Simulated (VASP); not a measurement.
AgI:

```xyz
2
Lattice="-2.3946 2.3946 3.1948 2.3946 -2.3946 3.1948 2.3946 2.3946 -3.1948" Properties=species:S:1:pos:R:3 pbc="T T T"
Ag    2.3946    0.0000    1.5974
I     0.0000    0.0000    0.0000
```

| Item | Value |
| --- | --- |
| Program | VASP 6.6.1 |
| Task | relaxation of cell and atoms |
| Functional | LDA |
| Potentials or basis | VASP PAW LDA potentials, release 64 (Ag, I) |
| Cutoff | 500 eV |
| k mesh | 8 × 8 × 8 |
| Occupations | gaussian, width 0.02 eV |
| Spin | no spin polarisation |

At the start: pressure -3.9 GPa; volume 36.64 Å³/atom.

Task: How do energy, volume and symmetry change on relaxing?

Result: Over 11 steps the energy falls by 68.9 meV/atom and the volume is 31.97 Å³/atom (-12.7 %); space group F-43m (No. 216, to 0.05 Å).

Step by step:
```tsv
step	energy change (eV)	largest force (eV/Å)	pressure (GPa)	volume (Å³)
1	0.0000	0.0000	-3.94	73.28
2	-0.1351	0.0000	-0.17	64.13
3	-0.1353	0.0000	0.00	63.85
4	-0.1356	0.0000	0.01	63.86
5	-0.1364	0.0000	0.00	63.90
6	-0.1374	0.0000	-0.02	63.96
7	-0.1372	0.0000	-0.06	64.02
8	-0.1377	0.0000	-0.03	63.99
9	-0.1377	0.0000	-0.03	63.99
10	-0.1376	0.0000	0.11	63.75
11	-0.1377	0.0000	0.01	63.95
```

Final structure:
```xyz
2
Lattice="-2.2440 2.2440 3.1749 2.2440 -2.2440 3.1749 2.2440 2.2440 -3.1749" Properties=species:S:1:pos:R:3 pbc="T T T"
Ag    2.2440    0.0000    1.5874
I     0.0000    0.0000    0.0000
```

Cost: the LDA cell relaxation behind this (2 atoms in its input) needed 3.1 min (wall time) on one MPI rank of Intel Xeon 6975P-C (Granite Rapids). Command: `mpirun -np 1 vasp_std > vasp.out`. The host was shared with other jobs.
